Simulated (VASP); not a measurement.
YbOs3: single point with PBE

YbOs3:

```
Yb Os
1.0
     3.95839    0.00000    0.00000
     0.00000    3.95839    0.00000
     0.00000    0.00000    3.95839
Yb Os
1 3
Cartesian
  0.0000 0.0000 0.0000
  0.0000 1.9792 1.9792
  1.9792 1.9792 0.0000
  1.9792 0.0000 1.9792
```

```json
{
 "Program": "VASP 6.6.1",
 "Task": "single point",
 "Functional": "PBE",
 "Potentials or basis": "VASP PAW PBE potentials, release 64 (Yb, Os)",
 "Cutoff": "690 eV",
 "k mesh": "8 × 8 × 8",
 "Occupations": "gaussian, width 0.05 eV",
 "Spin": "no spin polarisation"
}
```

```
Pressure               : 11.2 GPa
Band gap on the k mesh : zero (bands 24 and 25 overlap by 2.84 eV)
```

Levels at points of the mesh, in eV from the Fermi level:
| k point | band 21 | band 22 | band 23 | band 24 | band 25 | band 26 | band 27 | band 28 |
| --- | --- | --- | --- | --- | --- | --- | --- | --- |
| (0.00, 0.00, 0.00) | -0.87 | 0.93 | 0.93 | 2.40 | 3.01 | 3.01 | 3.01 | 3.71 |
| (0.50, 0.00, 0.00) | -0.73 | -0.73 | -0.42 | 0.10 | 0.15 | 0.15 | 1.31 | 3.02 |
| (0.50, 0.50, 0.00) | -0.73 | -0.73 | -0.73 | -0.47 | -0.36 | -0.36 | 0.16 | 0.69 |
| (0.50, 0.50, 0.50) | -0.85 | -0.59 | -0.59 | 0.16 | 1.94 | 1.94 | 1.94 | 2.43 |

It took 110 s on 4 MPI ranks on Intel(R) Xeon(R) Platinum 8259CL CPU @ 2.50GHz (Skylake/Cascade Lake), on a shared host, peak memory 0.37 GiB a rank.

Caveat: the cell stands under pressure; spin-orbit coupling is left out, which moves the levels of the heavy elements. Spin polarisation is off, so any magnetic state and its effect on volume and gap are missing.
